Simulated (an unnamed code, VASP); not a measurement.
**NaW in VASP and in the unnamed code**

The input INCAR:

```
PREC     = Accurate       # precision mode
ENCUT    = 600            # plane-wave cutoff, eV
EDIFF    = 1E-7           # SCF threshold, eV
ISMEAR   = 0              # smearing method
SIGMA    = 0.1            # smearing width, eV
LREAL    = False          # projectors in reciprocal space
LASPH    = True           # aspherical terms in the spheres
NELM     = 60             # most SCF steps
ALGO     = Fast           # electronic algorithm
ISIF     = 3              # what is computed and relaxed
LWAVE    = False          # write WAVECAR
LCHARG   = False          # write CHGCAR
GGA      = PE             # functional
IBRION   = 2              # ionic algorithm
NSW      = 90             # ionic steps
EDIFFG   = -0.04          # ionic threshold
```

The input KPOINTS:

```
regular mesh
0
Gamma
  6 6 6
```

Contents of POSCAR:

```
NaW
1.0
   -3.2238703115      3.4389506437      1.7766722657
    3.2238703115     -3.4389506437      1.7766722657
    3.2238703115      3.4389506437     -1.7766722657
Na W
2 2
Direct
    0.5000000000      0.5000000000      0.5000000000
    0.5000000000      0.0000000000      0.0000000000
    0.9049241033      0.1549241033      0.7500000000
    0.0950758967      0.8450758967      0.2500000000
```

Input for the unnamed code:

```yaml
crystal:
  lattice:
    - [-3.2238703115, 3.4389506437, 1.7766722657]
    - [3.2238703115, -3.4389506437, 1.7766722657]
    - [3.2238703115, 3.4389506437, -1.7766722657]
  atoms:
    - { symbol: Na, position: [0.5, 0.5, 0.5] }
    - { symbol: Na, position: [0.5, 0.0, 0.0] }
    - { symbol: W, position: [0.9049241033, 0.1549241033, 0.75] }
    - { symbol: W, position: [0.0950758967, 0.8450758967, 0.25] }
basis:
  ecutwfc: 420
kpoints:
  mp_grid: { grid: [6, 6, 6] }
hamiltonian:
  xc: pbe
scf:
  occupations: { method: gaussian, width: 0.1 }
  lower_state_search: "off"
output:
  forces: true
  stress: true
  eigenvalues: true
relax:
  adjacent_minimum: "off"
  f_tol: 0.04
  max_steps: 70
  cell: { stress_tol: 0.4 }
```

Alike in both runs: task relaxation of cell and atoms; functional PBE; k mesh 6 × 6 × 6; occupations gaussian, width 0.1 eV; no spin polarisation.

|  | VASP | unnamed code |
| --- | --- | --- |
| version | VASP 6.6.1 | unnamed code |
| potentials or method | VASP PAW PBE potentials, release 64 (Na_pv, W_sv) | scalar-relativistic, plane waves, PAW |
| plane-wave cutoff (eV) | 600 | 420 |
| valence electrons in the cell | 42 | 46 |

VASP gave:

| Quantity | Value |
| --- | --- |
| gap on the k mesh at the Fermi level, each at its own relaxed structure (eV) | none |
| relaxed volume (Å³/atom) | 18.45 |
| relaxed length of the cell vector where the two differ most in proportion (Å) | 6.181 |

Q: What did the unnamed code give for the same quantities?

A: gap on the k mesh at the Fermi level, each at its own relaxed structure (eV): none; relaxed volume (Å³/atom): 18.88; relaxed length of the cell vector where the two differ most in proportion (Å): 6.309.

A gap of «none» marks a metal or a gap that the smearing closes. VASP's potentials hold 42 valence electrons a cell and the unnamed code's 46, so a difference there can come from the potentials and not from the codes.

Spin-orbit coupling is off throughout.

Cost of the runs:

- unnamed code: 79 s of wall time on 1 thread of an Intel Xeon 6975P-C (Granite Rapids), started by `dft run input.yaml --threads 1 --pin off --max-ram 2560MiB --backend cpu --events-out ev --progress --plain --runs-dir out`.

Each run was timed once on a shared host, so it is rough. The unnamed code's time covers its whole relaxation, of 30 steps. The unnamed code was a development build. These times show the scale of the cost.
